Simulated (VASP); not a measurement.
Here is a VASP 6.6.1 calculation.

The input INCAR:

```
SYSTEM = MgSe
  ALGO = Normal
  EDIFF = 1E-8
  ENCUT = 520
  GGA = PE
  GGA_COMPAT = .FALSE.
  ISIF = 2
  ISMEAR = -1
  LASPH = .TRUE.
  LCHARG = .FALSE.
  LEFG = .TRUE.
  LREAL = .FALSE.
  LWAVE = .FALSE.
  NBANDS = 11
  NELM = 120
  PREC = Accurate
  SIGMA = 0.02
```

The input KPOINTS:

```
k-points
0
G
  8 8 8
  0 0 0
```

Contents of POSCAR:

```
MgSe
1.0
    0.0000000000      2.7255000000      2.7255000000
    2.7255000000      0.0000000000      2.7255000000
    2.7255000000      2.7255000000      0.0000000000
Mg Se
1 1
Direct
    0.0000000000      0.0000000000      0.0000000000
    0.5000000000      0.5000000000      0.5311330031
```

Potentials or basis: VASP PAW PBE potentials, release 64 (Mg, Se).

Command:

```bash
$ cat potpaw_PBE.64/Mg/POTCAR potpaw_PBE.64/Se/POTCAR > POTCAR
$ mpirun -np 1 vasp_std > vasp.out
```

Problem. What does it give for the pressure?

Solution. 2.3 GPa.

Problem. Predict the largest force.

Solution. 0.305 eV/Å.

Problem. What does it give for the band gap on the k mesh?

Solution. 1.81 eV (least direct gap 2.60 eV).

Stress tensor (GPa, compression positive):
```
 2.52 -0.09  0.00
-0.09  2.52  0.00
 0.00  0.00  1.81
```

Caveat: the cell differs from its parent crystal (atom 2 (Se) moved by [0.084853, 0.084853, 0.0] A); without QUAD_EFG the Cq values of the log hold for a quadrupole moment of 1 mb, not for the nuclei. A k mesh can miss the band edges.

The VASP run behind this (2 atoms in its input) took 52 s of wall time on one MPI rank of Intel Xeon Platinum 8375C (Ice Lake). The host was shared with other jobs.
